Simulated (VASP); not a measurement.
**SiGe: single point with PBE+D3(BJ)**

System: SiGe, a slab with vacuum.

```
Si Ge
1.0
     3.92065    0.00000    0.00000
    -1.96033    3.39538    0.00000
     0.00000    0.00000   18.67602
Si Ge
2 2
Direct
  0.33333 0.66667 0.27244
  0.00000 0.00000 0.51810
  0.66667 0.33333 0.24095
  0.33333 0.66667 0.48661
```

```yaml
Program: VASP 6.6.1
Task: single point
Functional: PBE
Dispersion: D3(BJ)
Potentials_or_basis: VASP PAW PBE potentials, release 64 (Si, Ge_d)
Cutoff: 410 eV
k_mesh: 9 × 9 × 1
Occupations: gaussian, width 0.1 eV
Spin: no spin polarisation
```

| Item | Value |
| --- | --- |
| Largest force | 0.228 eV/Å |
| Band gap on the k mesh | 0.02 eV |
| Dispersion energy per atom | -0.218 eV |

Forces on the atoms (eV/Å):
```
Si   0.000  0.000  0.228
Si   0.000  0.000 -0.038
Ge   0.000  0.000  0.033
Ge   0.000  0.000 -0.223
```

Levels at points of the mesh, in eV from the valence-band top:
```tsv
k point	band 16	band 17	band 18	band 19	band 20	band 21
(0.00, 0.00, 0.00)	-0.80	-0.76	-0.76	1.27	1.32	2.07
```

Wall time 3.1 min on 1 thread of Intel Xeon 8259CL, on a shared host, peak memory 0.32 GiB.

Caveat: semilocal functionals underestimate gaps, and a narrow one can read as zero.
